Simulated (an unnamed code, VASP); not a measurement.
NbCu: VASP beside the unnamed code

```
Nb Cu
1.0
     0.00000    2.56221    2.56221
     2.56221    0.00000    2.56221
     2.56221    2.56221    0.00000
Nb Cu
1 1
Direct
  0.00000 0.00000 0.00000
  0.50000 0.50000 0.50000
```

Alike in both runs: task relaxation of cell and atoms; functional PBEsol-based screened hybrid with a share of 0.25 of exact exchange and HFSCREEN = 0.207; k mesh 5 × 5 × 5; occupations fermi-dirac, width 0.05 eV; no spin polarisation.

```csv
,VASP,unnamed code
version,VASP 6.6.1,unnamed code
potentials or method,"VASP PAW PBE potentials, release 64 (Nb_sv, Cu)",unnamed-code PAW
plane-wave cutoff (eV),600,420
valence electrons in the cell,24,32
```

```csv
,VASP,unnamed code,unnamed code less VASP
"gap on the k mesh at the Fermi level, each at its own relaxed structure (eV)",none,none,-
relaxed volume (Å³/atom),16.03,16.03,+0.003
relaxed length of the cell vector where the two differ most in proportion (Å),3.566,3.566,+0.0002
```

VASP's potentials were made for PBE, not for PBEsol-based screened hybrid. A gap of «none» marks a metal or a gap that the smearing closes. VASP's potentials hold 24 valence electrons a cell and the unnamed code's 32, so a difference there can come from the potentials and not from the codes.

The k mesh is coarse, so the values compare programs but aren't converged. Noted on the unnamed code's run: the plane-wave basis is chosen anew once the cell has moved, so the energies of steps on either side of that aren't comparable.

Run times:

- unnamed code: 162 s of wall time on 1 NVIDIA H100 GPU, with 2 threads of an AMD EPYC 7R13 (Zen 3).

Each time is that of a single run on a host shared with other jobs, which can slow it. The unnamed code's time covers its whole relaxation, of 5 steps. The unnamed code was a development build.
